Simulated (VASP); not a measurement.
Write the native input for VASP 6.6.1 that does the following.

```
Task                   : single point
Functional             : LDA
Potentials or basis    : VASP PAW LDA potentials, release 64 (W_sv, Se)
Cutoff                 : 500 eV
k mesh                 : 9 × 9 × 1
Occupations            : gaussian, width 0.02 eV
Spin                   : no spin polarisation
Dipole correction      : no
Further INCAR settings : ALGO = Normal; EDIFF = 1e-06; NBANDS = 49
```

The structure of WSe2 lies in POSCAR:

```
WSe2
1.0
    3.3145664184      0.0000000029      0.0000000000
   -1.6572832117      2.8704987194      0.0000000000
    0.0000000000      0.0000000000     29.7999565476
W Se
3 6
Direct
    0.6666666667      0.3333333333      0.0000000000
    0.3333333333      0.6666666667      0.7870665282
    0.3333333333      0.6666666667      0.2129334718
    0.3333333333      0.6666666667      0.0551104364
    0.6666666667      0.3333333333      0.8421903627
    0.6666666667      0.3333333333      0.2679368688
    0.3333333333      0.6666666667      0.9448895636
    0.6666666667      0.3333333333      0.7320631312
    0.6666666667      0.3333333333      0.1578096373
```

This cell differs from its parent crystal: strained cell.

These files were run (other wordings do the same):

INCAR

```
SYSTEM = WSe2
PREC     = Accurate       ! precision mode
ENCUT    = 500            ! plane-wave cutoff, eV
EDIFF    = 1E-6           ! SCF threshold, eV
ISMEAR   = 0              ! smearing method
SIGMA    = 0.02           ! smearing width, eV
LREAL    = .False.        ! projectors in reciprocal space
LASPH    = .True.         ! aspherical terms in the spheres
NELM     = 120            ! most SCF steps
ALGO     = Normal         ! electronic algorithm
ISIF     = 2              ! what is computed and relaxed
LWAVE    = .False.        ! write WAVECAR
LCHARG   = .False.        ! write CHGCAR
NBANDS   = 49             ! bands
GGA_COMPAT= .False.
```

KPOINTS

```
Automatic mesh
0
Gamma
  9 9 1
  0 0 0
```

Potentials or basis: VASP PAW LDA potentials, release 64 (W_sv, Se).

Run with:

```console
$ cat potpaw_LDA.64/W_sv/POTCAR potpaw_LDA.64/Se/POTCAR > POTCAR
$ mpirun -np 1 vasp_std > vasp.out
```

It gave:

* Largest force: 0.100 eV/Å
* Band gap on the k mesh: 1.02 eV (least direct gap 1.40 eV)

Caveat: the cell differs from its parent crystal (strained cell); there is no dipole correction, which matters where the two faces differ; spin-orbit coupling is left out, which moves the levels of the heavy elements.

Run time: 3.5 min on 1 thread of Intel Xeon 8481C (shared host), peak memory 0.35 GiB.
